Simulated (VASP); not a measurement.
Set up this calculation in VASP 6.6.1, as the native input.

```
Task                   : single point
Functional             : PBE
Dispersion             : D3(BJ)
Potentials or basis    : VASP PAW PBE potentials, release 64 (Pt, Te)
Cutoff                 : 400 eV
k mesh                 : 9 × 9 × 1
Occupations            : gaussian, width 0.02 eV
Spin                   : no spin polarisation
Dipole correction      : yes
Further INCAR settings : ALGO = Normal; EDIFF = 1e-06; NBANDS = 18; NELMDL = -8
```

The structure of Te2Pt lies in POSCAR:

```
Te2Pt
1.0
    3.8940000000      0.0000000000      0.0000000000
   -1.9470000000      3.3723029223      0.0000000000
    0.0000000000      0.0000000000     32.0000000000
Pt Te
1 2
Direct
    0.0000000000      0.0000000000      0.5000000000
    0.3333333333      0.6666666667      0.5462968750
    0.6666666667      0.3333333333      0.4537031250
```

One way to write it, as run:

INCAR

```
SYSTEM = Te2Pt
PREC = Accurate
ENCUT = 400
EDIFF = 1E-6
ISMEAR = 0
SIGMA = 0.02
LREAL = .False.
LASPH = .True.
NELM = 120
ALGO = Normal
ISIF = 2
LWAVE = .False.
LCHARG = .True.
LDIPOL = .True.
IDIPOL = 3
DIPOL = 0.5 0.5 0.500
GGA = PE
IVDW = 12
LELF = .True.
LVHAR = .True.
LVACPOTAV = .True.
NBANDS = 18
GGA_COMPAT = .False.
NELMDL = -8
```

KPOINTS

```
Automatic mesh
0
Gamma
  9 9 1
  0 0 0
```

Potentials or basis: VASP PAW PBE potentials, release 64 (Pt, Te).

Command:

```sh
$ cat potpaw_PBE.64/Pt/POTCAR potpaw_PBE.64/Te/POTCAR > POTCAR
$ mpirun -np 1 vasp_std > vasp.out
```

It gave:

| Item | Value |
| --- | --- |
| Largest force | 0.347 eV/Å |
| Band gap on the k mesh | 0.31 eV (least direct gap 1.03 eV) |
| Dispersion energy per atom | -0.356 eV |
| Ionisation potential of the upper face | 4.40 eV |

Caveat: spin-orbit coupling is left out, which moves the levels of the heavy elements.

It took 3 min on 1 thread of Intel Xeon 8481C, on a shared host, peak memory 0.44 GiB.
